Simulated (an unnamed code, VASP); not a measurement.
One calculation of W, two programs

```xyz
8
Lattice="4.8308 0.0000 0.0000 0.0000 4.8308 0.0000 0.0000 0.0000 5.4346" Properties=species:S:1:pos:R:3 pbc="T T T"
W     0.0000    0.0000    0.0000
W     2.4154    2.4154    2.7173
W     0.0000    2.4154    1.3587
W     0.0000    2.4154    4.0760
W     1.2077    0.0000    2.7173
W     3.6231    0.0000    2.7173
W     2.4154    3.6231    0.0000
W     2.4154    1.2077    0.0000
```

Change from the starting cell: strain -0.040 along x and y, +0.080 along z, atoms carried along.

Alike in both runs: task single point; functional PBEsol; k mesh 8 × 8 × 8; occupations gaussian, width 0.15 eV; no spin polarisation.

```csv
,VASP,unnamed code
version,VASP 6.6.1,unnamed code
potentials or method,"VASP PAW PBE potentials, release 64 (W_sv)","scalar-relativistic, plane waves, PAW"
plane-wave cutoff (eV),520,420
valence electrons in the cell,112,112
```

VASP gave:

```
gap on the k mesh at the Fermi level (eV)                     : none
pressure (GPa)                                                : 6.9
traceless stress, the component that is largest in VASP (GPa) : -31.39
rms of the force components (eV/Å)                            : 0.087
```

Q: Estimate the unnamed code's values.

A: gap on the k mesh at the Fermi level (eV): none; pressure (GPa): 5.9; traceless stress, the component that is largest in VASP (GPa): -30.79; rms of the force components (eV/Å): 0.084.

VASP's potentials were made for PBE, not for PBEsol. Atom by atom the forces differ by 0.003 eV/Å (rms over components). A gap of «none» marks a metal or a gap that the smearing closes.

Neither program's run includes spin-orbit coupling.

Cost of the runs:

|  | VASP | unnamed code |
| --- | --- | --- |
| wall time | not given | 14 s |
| run on | 1 core | 2 threads |
| processor | AMD EPYC 7R43 (Zen 3) | Arm Neoverse V2 |
| launch command | `mpirun -np 1 vasp_std > vasp.out` | `dft run input.yaml --threads 2 --pin off --max-ram 5120MiB --backend cpu --events-out ev --progress --plain --runs-dir out` |

Each run was timed once on a host shared with other jobs, which can slow it. A time includes anything else that the run computed. The unnamed code was a development build. These times show the scale of the cost.
